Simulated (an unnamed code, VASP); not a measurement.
# TiAl in VASP and in the unnamed code

INCAR

```
SYSTEM = TiAl
  ALGO = Fast
  EDIFF = 1E-6
  ENCUT = 520
  GGA = PS
  ISIF = 2
  ISMEAR = 0
  LASPH = .TRUE.
  LCHARG = .TRUE.
  LELF = .TRUE.
  LREAL = .FALSE.
  LVHAR = .TRUE.
  LWAVE = .FALSE.
  NBANDS = 14
  NELM = 80
  PREC = Accurate
  SIGMA = 0.15
```

KPOINTS

```
k-points
0
G
  24 24 14
  0 0 0
```

Contents of POSCAR:

```
TiAl
1.0
    2.6199955819      0.0000000000      0.0000000000
   -1.3099977909      2.2689827318      0.0000000000
    0.0000000000      0.0000000000      4.9895403186
Ti Al
1 1
Direct
    0.0000000000      0.0000000000      0.0000000000
    0.3333333333      0.6666666667      0.5000000000
```

Input for the unnamed code:

```yaml
crystal:
  lattice:
    - [2.6199955819, 0.0, 0.0]
    - [-1.3099977909, 2.2689827318, 0.0]
    - [0.0, 0.0, 4.9895403186]
  atoms:
    - { symbol: Ti, position: [0.0, 0.0, 0.0] }
    - { symbol: Al, position: [0.3333333333, 0.6666666667, 0.5] }
basis:
  ecutwfc: 420
kpoints:
  mp_grid: { grid: [24, 24, 14] }
hamiltonian:
  xc: pbesol
scf:
  occupations: { method: gaussian, width: 0.15 }
output:
  forces: true
  stress: true
  eigenvalues: true
```

Change from the starting cell: strain -0.080 along x and y, +0.080 along z, atoms carried along.

Alike in both runs: task single point; functional PBEsol; k mesh 24 × 24 × 14; occupations gaussian, width 0.15 eV; no spin polarisation.

|  | VASP | unnamed code |
| --- | --- | --- |
| version | VASP 6.6.1 | unnamed code |
| potentials or method | VASP PAW PBE potentials, release 64 (Ti_sv, Al) | scalar-relativistic, plane waves, PAW |
| plane-wave cutoff (eV) | 520 | 420 |
| valence electrons in the cell | 15 | 15 |

VASP gave:

| Quantity | Value |
| --- | --- |
| gap on the k mesh at the Fermi level (eV) | none |
| pressure (GPa) | 12.2 |
| traceless stress, the component that is largest in VASP (GPa) | -23.53 |

Q: What did the unnamed code give for the same quantities?

A: gap on the k mesh at the Fermi level (eV): none; pressure (GPa): 12.3; traceless stress, the component that is largest in VASP (GPa): -23.62.

VASP's potentials were made for PBE, not for PBEsol. A gap of «none» marks a metal or a gap that the smearing closes. The functional is the same, so the differences come from potentials, cutoffs and numerics.

Run times:

- unnamed code: 3.8 s of wall time on 2 threads of an Intel Xeon 6975P-C (Granite Rapids), started by `dft run input.yaml --threads 2 --pin off --max-ram 5120MiB --backend cpu --events-out ev --progress --plain --runs-dir out`.

Each time is that of a single run on a host shared with other jobs, which can slow it. A time includes anything else that the run computed. The unnamed code was a development build.
